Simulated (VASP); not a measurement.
Here is a VASP 6.6.1 calculation.

INCAR

```
SYSTEM = W
PREC = Accurate
ENCUT = 500
EDIFF = 1E-6
ISMEAR = 0
SIGMA = 0.1
LREAL = .False.
LASPH = .True.
NELM = 120
ALGO = Normal
ISIF = 2
LWAVE = .False.
LCHARG = .True.
GGA = PE
IVDW = 12
LELF = .True.
LVHAR = .True.
NBANDS = 21
GGA_COMPAT = .False.
```

KPOINTS

```
regular mesh
0
Gamma
  18 18 10
  0 0 0
```

The input POSCAR:

```
W
1.0
    2.7576786231      0.0000000000      0.0000000000
   -1.3788393115      2.3882197431      0.0000000000
    0.0000000000      0.0000000000      4.8992891287
W
2
Direct
    0.3333333333      0.6666666667      0.2500000000
    0.6666666667      0.3333333333      0.7500000000
```

Potentials or basis: VASP PAW PBE potentials, release 64 (W_sv).

The run is started by

```bash
$ cat potpaw_PBE.64/W_sv/POTCAR > POTCAR
$ mpirun -np 1 vasp_std > vasp.out
```

Q: What does it give for the pressure?

A: 0.5 GPa.

Q: What does it give for the band gap on the k mesh?

A: Zero (bands 14 and 15 overlap by 1.74 eV).

Stress tensor (GPa, compression positive):
```
0.54 0.00 0.00
0.00 0.54 0.00
0.00 0.00 0.33
```

Caveat: spin-orbit coupling is left out, which moves the levels of the heavy elements.

The PBE+D3(BJ) single point behind this (2 atoms in its input) took 78 s of wall time on one MPI rank of Intel Xeon 8481C. The host was shared, so the time is rough.
